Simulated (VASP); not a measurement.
# AlCu3 (Pm-3m) in VASP: further runs

Runs on AlCu3. Level: PBEsol+D3(BJ). Tasks: single point.

Program: VASP 6.6.1. These are calculated values, not measurements. Logs are shortened: lines on timing, memory, paths and dates and some standing lists are left out, and cuts for length are marked.

### Step 1. The cell of the first run

The structure is cubic, space group Pm-3m (No. 221). The conventional cell has a = 3.593 Å, b = 3.593 Å, c = 3.593 Å, α = 90.00°, β = 90.00°, γ = 90.00°. Within 3.4 Å of Al (site symmetry m-3m) lie 12 Cu at 2.54 Å. Within 3.4 Å of Cu (site symmetry 4/mmm) lie 4 Al at 2.54 Å and 8 Cu at 2.54 Å.

### Step 2. Single point, PBEsol+D3(BJ)

Input file INCAR:

```
SYSTEM = AlCu3
ALGO     = Normal         ! electronic algorithm
EDIFF    = 1E-6           ! SCF threshold, eV
ENCUT    = 600            ! plane-wave cutoff, eV
GGA      = PS             ! functional
GGA_COMPAT= .False.      
ISIF     = 2              ! what is computed and relaxed
ISMEAR   = 0              ! smearing method
IVDW     = 12             ! dispersion correction
LASPH    = .True.         ! aspherical terms in the spheres
LCHARG   = .False.        ! write CHGCAR
LREAL    = .False.        ! projectors in reciprocal space
LWAVE    = .False.        ! write WAVECAR
NBANDS   = 26             ! bands
NELM     = 120            ! most SCF steps
PREC     = Accurate       ! precision mode
SIGMA    = 0.1            ! smearing width, eV
```

Input file KPOINTS:

```
k-points
0
Gamma
  7 7 7
  0 0 0
```

Input file POSCAR:

```
AlCu3
1.0
    3.5925840345      0.0000000000      0.0000000000
    0.0000000000      3.5925840345      0.0000000000
    0.0000000000      0.0000000000      3.5925840345
Al Cu
1 3
Direct
    0.0000000000      0.0000000000      0.0000000000
    0.5000000000      0.5000000000      0.0000000000
    0.5000000000      0.0000000000      0.5000000000
    0.0000000000      0.5000000000      0.5000000000
```

Potentials or basis: VASP PAW PBE potentials, release 64 (Al, Cu).

Run with:

```bash
$ cat potpaw_PBE.64/Al/POTCAR potpaw_PBE.64/Cu/POTCAR > POTCAR
$ mpirun -np 1 vasp_std > vasp.out
```

OUTCAR:

```text
SYSTEM = AlCu3
   EDIFF = 1E-6
   ENCUT = 600
   GGA = PS
   ISIF = 2
   ISMEAR = 0
   IVDW = 12
   LASPH = .True.
   LREAL = .False.
   NELM = 120
   PREC = Accurate
 IVDW          = 12

 ion  position               nearest neighbor table
   1  0.000  0.000  0.000-   2 2.54   3 2.54   4 2.54   3 2.54   4 2.54   2 2.54   4 2.54   4 2.54
                             2 2.54   3 2.54   3 2.54   2 2.54
   2  0.500  0.500  0.000-   1 2.54   3 2.54   4 2.54   3 2.54   4 2.54   1 2.54   3 2.54   3 2.54
                             1 2.54   4 2.54   4 2.54   1 2.54
   3  0.500  0.000  0.500-   1 2.54   2 2.54   4 2.54   1 2.54   2 2.54   2 2.54   4 2.54   2 2.54
                             1 2.54   4 2.54   1 2.54   4 2.54
   4  0.000  0.500  0.500-   1 2.54   2 2.54   3 2.54   1 2.54   2 2.54   1 2.54   3 2.54   1 2.54
                             2 2.54   3 2.54   2 2.54   3 2.54

  LATTYP: Found a simple cubic cell.
 ALAT       =     3.5925840345

  Lattice vectors:

 A1 = (   3.5925840345,   0.0000000000,   0.0000000000)
 A2 = (   0.0000000000,   3.5925840345,   0.0000000000)
 A3 = (   0.0000000000,   0.0000000000,   3.5925840345)

Analysis of symmetry for initial positions (statically):
=====================================================================
 Subroutine PRICEL returns:
 Original cell was already a primitive cell.

 Routine SETGRP: Setting up the symmetry group for a
 simple cubic supercell.

 Subroutine GETGRP returns: Found 48 space group operations
 (whereof 48 operations were pure point group operations)
 out of a pool of 48 trial point group operations.

The static configuration has the point symmetry O_h .

Analysis of symmetry for dynamics (positions and initial velocities):
=====================================================================
 Subroutine PRICEL returns:
 Original cell was already a primitive cell.

 Routine SETGRP: Setting up the symmetry group for a
 simple cubic supercell.

 Subroutine GETGRP returns: Found 48 space group operations
 (whereof 48 operations were pure point group operations)
 out of a pool of 48 trial point group operations.

The dynamic configuration has the point symmetry O_h .

 Subroutine INISYM returns: Found 48 space group operations
 (whereof 48 operations are pure point group operations),
 and found     1 'primitive' translations

----------------------------------------------------------------------------------------

                                     Primitive cell

  volume of cell :      46.3683

  direct lattice vectors                    reciprocal lattice vectors
     3.592584035  0.000000000  0.000000000     0.278351179  0.000000000  0.000000000
     0.000000000  3.592584035  0.000000000     0.000000000  0.278351179  0.000000000
     0.000000000  0.000000000  3.592584035     0.000000000  0.000000000  0.278351179

  length of vectors
     3.592584035  3.592584035  3.592584035     0.278351179  0.278351179  0.278351179

  position of ions in fractional coordinates (direct lattice)
     0.000000000  0.000000000  0.000000000
     0.500000000  0.500000000  0.000000000
     0.500000000  0.000000000  0.500000000
     0.000000000  0.500000000  0.500000000

  ion indices of the primitive-cell ions
   primitive index   ion index
                 1           1
                 2           2
                 3           3
                 4           4

----------------------------------------------------------------------------------------

 KPOINTS: k-points

Automatic generation of k-mesh.
 Grid dimensions read from file:
 generate k-points for:    7    7    7

 Generating k-lattice:

  Cartesian coordinates                     Fractional coordinates (reciprocal lattice)
     0.039764454  0.000000000  0.000000000     0.142857143  0.000000000  0.000000000
     0.000000000  0.039764454  0.000000000     0.000000000  0.142857143  0.000000000
     0.000000000  0.000000000  0.039764454     0.000000000  0.000000000  0.142857143

  Length of vectors
     0.039764454  0.039764454  0.039764454

  Shift w.r.t. Gamma in fractional coordinates (k-lattice)
     0.000000000  0.000000000  0.000000000

 Subroutine IBZKPT returns following result:
 ===========================================

 Found     20 irreducible k-points:

 Following reciprocal coordinates:
            Coordinates               Weight
  0.000000  0.000000  0.000000      1.000000
  0.142857  0.000000  0.000000      6.000000
  0.285714  0.000000  0.000000      6.000000
  0.428571  0.000000  0.000000      6.000000
  0.142857  0.142857  0.000000     12.000000
  0.285714  0.142857  0.000000     24.000000
[... 12 lines left out ...]
  0.428571  0.428571  0.285714     24.000000
  0.428571  0.428571  0.428571      8.000000
   k-points           NKPTS =     20   k-points in BZ     NKDIM =     20   number of bands    NBANDS=     26
   number of dos      NEDOS =    301   number of ions     NIONS =      4
   total plane-waves  NPLWV =  27000
   dimension x,y,z NGX =    30 NGY =   30 NGZ =   30
   dimension x,y,z NGXF=    60 NGYF=   60 NGZF=   60
   ions per type =               1   3
   NGX,Y,Z   is equivalent  to a cutoff of  13.88, 13.88, 13.88 a.u.
   NGXF,Y,Z  is equivalent  to a cutoff of  27.76, 27.76, 27.76 a.u.
 SYSTEM =  AlCu3
   PREC   = accura    normal or accurate (medium, high low for compatibility)
   ISTART =      0    job   : 0-new  1-cont  2-samecut
   ICHARG =      2    charge: 1-file 2-atom 10-const
   ISPIN  =      1    spin polarized calculation?
   LNONCOLLINEAR =      F non collinear calculations
   LSORBIT =      F    spin-orbit coupling
   LASPH  =      T    aspherical Exc in radial PAW
   ENCUT  =  600.0 eV  44.10 Ry    6.64 a.u.   7.18  7.18  7.18*2*pi/ulx,y,z
   NELM   =    120;   NELMIN=  2; NELMDL= -5     # of ELM steps
   EDIFF  = 0.1E-05   stopping-criterion for ELM
   LREAL  =      F    real-space projection
[... 7 lines left out ...]
   TEBEG  =    0.0;   TEEND  =   0.0 temperature during run
   PSTRESS=    0.0 pullay stress
   NELECT =      36.0000    total number of electrons
   NUPDOWN=      -1.0000    fix difference up-down
   EMIN   =  10.00;   EMAX   =-10.00  energy-range for DOS
   EFERMI =   0.00;   METHOD = LEGACY
   ISMEAR =     0;   SIGMA  =   0.10  broadening in eV -4-tet -1-fermi 0-gaus
   EFERMI_NEDOS =   21; number of points for ismear=-14 and -15
   IALGO  =     38    algorithm
   IMIX   =      4    mixing-type and parameters
     AMIX     =   0.40;   BMIX     =  1.00
     AMIX_MAG =   1.60;   BMIX_MAG =  1.00
  volume/ion in A,a.u.               =      11.59        78.23
  Fermi-wavevector in a.u.,A,eV,Ry     =   1.504650  2.843376 30.803191  2.263971
  Thomas-Fermi vector in A             =   2.615602
   LORBIT       =      0    0 simple, 1 ext, 2 COOP (PROOUT), +10 PAW based schemes
   GGA     = PS    functional components
   LHFCALC =     F    Hartree Fock is set to
   AEXX    =    0.0000 exact exchange contribution
   IVDW    =    12    specifies the selected vdW correction
   LEPSILON=     F    determine dielectric tensor
   LRPA    =     F    only Hartree local field effects (RPA)
 non-spin polarized calculation
 Gauss-broadening in eV      SIGMA  =   0.10
  energy-cutoff  :      600.00
  volume of cell :       46.37
 maximum number of plane-waves:      1562
 NGX is ok and might be reduce to    30

 number of electron      35.9999972 magnetization

 Free energy of the ion-electron system (eV)
  ---------------------------------------------------
  ext. energy  EPLUGINS =         0.00000000
  ---------------------------------------------------
  free energy    TOTEN  =       -17.78463948 eV

  energy without entropy =      -17.78164421  energy(sigma->0) =      -17.78314185

 E-fermi :   9.1336     XC(G=0): -12.6765

 val. band max:        8.7608184902   @ k =   0.4286   0.2857   0.2857
 cond. band min:       9.1934795867   @ k =   0.2857   0.1429   0.0000
 fundamental gap:      0.4326610965
 Fermi energy:         9.1335647251

 k-point     1 :       0.0000    0.0000    0.0000
  band No.  band energies     occupation
      1      -1.9319      2.00000
      2       3.4153      2.00000
      3       4.0103      2.00000
      4       4.0103      2.00000
      5       4.2958      2.00000
      6       4.2958      2.00000
[... 18 lines left out ...]
     25      19.8349      0.00000
     26      21.1579      0.00000

 k-point     2 :       0.1429    0.0000    0.0000
  band No.  band energies     occupation
      1      -1.6888      2.00000
      2       3.4687      2.00000
      3       3.9044      2.00000
      4       4.1409      2.00000
      5       4.3318      2.00000
      6       4.3318      2.00000
[... 18 lines left out ...]
     25      19.0821      0.00000
     26      20.0559      0.00000

 k-point     3 :       0.2857    0.0000    0.0000
  band No.  band energies     occupation
      1      -0.9734      2.00000
      2       3.0349      2.00000
      3       3.8842      2.00000
      4       4.4269      2.00000
      5       4.4269      2.00000
      6       4.4674      2.00000
[... 18 lines left out ...]
     25      18.3498      0.00000
     26      19.0258      0.00000

 k-point     4 :       0.4286    0.0000    0.0000
  band No.  band energies     occupation
      1       0.1462      2.00000
      2       1.7054      2.00000
      3       4.0959      2.00000
      4       4.5263      2.00000
      5       4.5263      2.00000
      6       4.5917      2.00000
[... 18 lines left out ...]
     25      17.2624      0.00000
     26      22.4210      0.00000
[... 380 lines left out ...]
      1       1.6571      2.00000
      2       2.9412      2.00000
      3       3.6541      2.00000
      4       4.3537      2.00000
      5       4.7140      2.00000
      6       4.8924      2.00000
[... 18 lines left out ...]
     25      21.0367      0.00000
     26      22.5110      0.00000

 k-point    19 :       0.4286    0.4286    0.2857
  band No.  band energies     occupation
      1       2.2318      2.00000
      2       3.2331      2.00000
      3       3.5279      2.00000
      4       4.0447      2.00000
      5       4.9535      2.00000
      6       5.0018      2.00000
[... 18 lines left out ...]
     25      23.6796      0.00000
     26      23.7345      0.00000

 k-point    20 :       0.4286    0.4286    0.4286
  band No.  band energies     occupation
      1       2.3689      2.00000
      2       3.4901      2.00000
      3       3.7821      2.00000
      4       3.7821      2.00000
      5       5.2039      2.00000
      6       5.2039      2.00000
[... 18 lines left out ...]
     25      24.4546      0.00000
     26      26.0107      0.00000

------------------------ aborting loop because EDIFF is reached ----------------------------------------

 Edisp (eV)   -2.04870

 E8    (eV) :    -1.3469

  FORCE on cell =-STRESS in cart. coord.  units (eV):
  Direction    XX          YY          ZZ          XY          YZ          ZX
  --------------------------------------------------------------------------------------
  -------------------------------------------------------------------------------------
  Total      -0.41940    -0.41940    -0.41940    -0.00000     0.00000    -0.00000
  in kB     -14.49182   -14.49182   -14.49182    -0.00000     0.00000    -0.00000
  external pressure =      -14.49 kB  Pullay stress =        0.00 kB

 VOLUME and BASIS-vectors are now :
 -----------------------------------------------------------------------------
  energy-cutoff  :      600.00
  volume of cell :       46.37
      direct lattice vectors                 reciprocal lattice vectors
     3.592584035  0.000000000  0.000000000     0.278351179  0.000000000  0.000000000
     0.000000000  3.592584035  0.000000000     0.000000000  0.278351179  0.000000000
     0.000000000  0.000000000  3.592584035     0.000000000  0.000000000  0.278351179

 POSITION                                       TOTAL-FORCE (eV/Angst)
 -----------------------------------------------------------------------------------
      0.00000      0.00000      0.00000         0.000000      0.000000      0.000000
      1.79629      1.79629      0.00000         0.000000      0.000000      0.000000
      1.79629      0.00000      1.79629         0.000000      0.000000      0.000000
      0.00000      1.79629      1.79629         0.000000      0.000000      0.000000
 -----------------------------------------------------------------------------------
    total drift:                                0.000000      0.000000     -0.000000

  FREE ENERGIE OF THE ION-ELECTRON SYSTEM (eV)
  ---------------------------------------------------
  free  energy   TOTEN  =       -19.8333425140 eV

  energy  without entropy=      -19.8303472452  energy(sigma->0) =      -19.83184488
```

It took 50 s on 1 thread of Intel Xeon 8481C, shared host; peak memory 0.19 GiB.

What came out:

| Item | Value |
| --- | --- |
| Free energy | -19.8333 eV |
| Pressure | -1.4 GPa |
| Band gap on the k mesh | zero (bands 18 and 19 overlap by 4.76 eV) |
| Dispersion energy per atom | -0.512 eV |

Caveat: three body term missing; the PAW data sets were made with another functional, which shifts forces and pressure a little.

### Step 3. Single point, PBEsol+D3(BJ)

This run uses another cell than the first one, of 12.03 Å³/atom.

Input file INCAR:

```
ALGO = Normal
EDIFF = 1E-6
ENCUT = 600
GGA = PS
GGA_COMPAT = False
ISIF = 2
ISMEAR = 0
IVDW = 12
LASPH = True
LCHARG = True
LELF = True
LREAL = False
LVHAR = True
LWAVE = False
NBANDS = 26
NELM = 120
PREC = Accurate
SIGMA = 0.1
```

Input file KPOINTS:

```
k-points
0
Gamma
  7 7 7
```

Input file POSCAR:

```
AlCu3
1.0
    3.6373770000      0.0000000000      0.0000000000
    0.0000000000      3.6373770000      0.0000000000
    0.0000000000      0.0000000000      3.6373770000
Al Cu
1 3
Direct
    0.0000000000      0.0000000000      0.0000000000
    0.5000000000      0.5000000000      0.0000000000
    0.5000000000      0.0000000000      0.5000000000
    0.0000000000      0.5000000000      0.5000000000
```

Potentials or basis: VASP PAW PBE potentials, release 64 (Al, Cu).

Run with:

```bash
$ cat potpaw_PBE.64/Al/POTCAR potpaw_PBE.64/Cu/POTCAR > POTCAR
$ mpirun -np 1 vasp_std > vasp.out
```

OUTCAR:

```text
EDIFF = 1E-6
   ENCUT = 600
   GGA = PS
   ISIF = 2
   ISMEAR = 0
   IVDW = 12
   LASPH = True
   LREAL = False
   NELM = 120
   PREC = Accurate
 IVDW          = 12

 ion  position               nearest neighbor table
   1  0.000  0.000  0.000-   2 2.57   3 2.57   4 2.57   3 2.57   4 2.57   2 2.57   4 2.57   4 2.57
                             2 2.57   3 2.57   3 2.57   2 2.57
   2  0.500  0.500  0.000-   1 2.57   3 2.57   4 2.57   3 2.57   4 2.57   1 2.57   3 2.57   3 2.57
                             1 2.57   4 2.57   4 2.57   1 2.57
   3  0.500  0.000  0.500-   1 2.57   2 2.57   4 2.57   1 2.57   2 2.57   2 2.57   4 2.57   2 2.57
                             1 2.57   4 2.57   1 2.57   4 2.57
   4  0.000  0.500  0.500-   1 2.57   2 2.57   3 2.57   1 2.57   2 2.57   1 2.57   3 2.57   1 2.57
                             2 2.57   3 2.57   2 2.57   3 2.57

  LATTYP: Found a simple cubic cell.
 ALAT       =     3.6373770000

  Lattice vectors:

 A1 = (   3.6373770000,   0.0000000000,   0.0000000000)
 A2 = (   0.0000000000,   3.6373770000,   0.0000000000)
 A3 = (   0.0000000000,   0.0000000000,   3.6373770000)

Analysis of symmetry for initial positions (statically):
[... 171 lines left out ...]
  energy without entropy =      -17.81242897  energy(sigma->0) =      -17.81387835

 E-fermi :   8.6430     XC(G=0): -12.4771

 val. band max:        8.3033916558   @ k =   0.4286   0.2857   0.2857
 cond. band min:       8.7011809201   @ k =   0.2857   0.1429   0.0000
 fundamental gap:      0.3977892644
 Fermi energy:         8.6430044393

 k-point     1 :       0.0000    0.0000    0.0000
  band No.  band energies     occupation
      1      -2.1188      2.00000
      2       3.1699      2.00000
      3       3.7385      2.00000
      4       3.7385      2.00000
      5       4.0095      2.00000
      6       4.0095      2.00000
[... 569 lines left out ...]
     25      23.6712      0.00000
     26      25.0732      0.00000

------------------------ aborting loop because EDIFF is reached ----------------------------------------

 Edisp (eV)   -1.97329

 E8    (eV) :    -1.2974

  FORCE on cell =-STRESS in cart. coord.  units (eV):
  Direction    XX          YY          ZZ          XY          YZ          ZX
  --------------------------------------------------------------------------------------
  -------------------------------------------------------------------------------------
  Total      -2.02849    -2.02849    -2.02849    -0.00000     0.00000     0.00000
  in kB     -67.53330   -67.53330   -67.53330    -0.00000     0.00000     0.00000
  external pressure =      -67.53 kB  Pullay stress =        0.00 kB

 VOLUME and BASIS-vectors are now :
 -----------------------------------------------------------------------------
  energy-cutoff  :      600.00
  volume of cell :       48.12
      direct lattice vectors                 reciprocal lattice vectors
     3.637377000  0.000000000  0.000000000     0.274923386  0.000000000  0.000000000
     0.000000000  3.637377000  0.000000000     0.000000000  0.274923386  0.000000000
     0.000000000  0.000000000  3.637377000     0.000000000  0.000000000  0.274923386

 POSITION                                       TOTAL-FORCE (eV/Angst)
 -----------------------------------------------------------------------------------
      0.00000      0.00000      0.00000         0.000000      0.000000      0.000000
      1.81869      1.81869      0.00000         0.000000      0.000000      0.000000
      1.81869      0.00000      1.81869         0.000000      0.000000      0.000000
      0.00000      1.81869      1.81869         0.000000      0.000000      0.000000
 -----------------------------------------------------------------------------------
    total drift:                                0.000000      0.000000     -0.000000

  FREE ENERGIE OF THE ION-ELECTRON SYSTEM (eV)
  ---------------------------------------------------
  free  energy   TOTEN  =       -19.7886186243 eV

  energy  without entropy=      -19.7857198465  energy(sigma->0) =      -19.78716924
```

OSZICAR:

```text
N       E                     dE             d eps       ncg     rms          rms(c)
DAV:   1     0.255424127580E+03    0.25542E+03   -0.17127E+04  1088   0.241E+03
DAV:   2    -0.311097368689E+01   -0.25854E+03   -0.24748E+03  1040   0.364E+02
DAV:   3    -0.221304042524E+02   -0.19019E+02   -0.18089E+02  1204   0.138E+02
DAV:   4    -0.225930184585E+02   -0.46261E+00   -0.46128E+00  1558   0.248E+01
DAV:   5    -0.225991468027E+02   -0.61283E-02   -0.61274E-02  1610   0.230E+00    0.183E+01
DAV:   6    -0.214026103337E+02    0.11965E+01   -0.47647E+01  1220   0.173E+02    0.121E+01
DAV:   7    -0.178663377038E+02    0.35363E+01   -0.11777E+01  1254   0.808E+01    0.943E-01
DAV:   8    -0.178464882720E+02    0.19849E-01   -0.52008E-01  1510   0.115E+01    0.131E+00
DAV:   9    -0.178152749239E+02    0.31213E-01   -0.64816E-02  1320   0.583E+00    0.663E-02
DAV:  10    -0.178154375143E+02   -0.16259E-03   -0.30740E-03  1476   0.870E-01    0.862E-02
DAV:  11    -0.178153284948E+02    0.10902E-03   -0.47436E-04  1350   0.485E-01    0.192E-02
DAV:  12    -0.178153279144E+02    0.58040E-06   -0.44747E-05  1484   0.111E-01    0.629E-03
DAV:  13    -0.178153277437E+02    0.17072E-06   -0.18517E-06   822   0.243E-02
   1 F= -.19788619E+02 E0= -.19787169E+02  d E =-.289878E-02
```

It took 28 s on 1 thread of Intel Xeon 8481C, shared host; peak memory 0.19 GiB.

What came out:

```yaml
Free_energy: -19.7886 eV
Pressure: -6.8 GPa
Band_gap_on_the_k_mesh: zero (bands 18 and 19 overlap by 4.59 eV)
Dispersion_energy_per_atom: -0.493 eV
```

Caveat: three body term missing; the cell stands under tension; the PAW data sets were made with another functional, which shifts forces and pressure a little.

The gap in the log of VASP goes by the Fermi energy; the results here count the filled bands.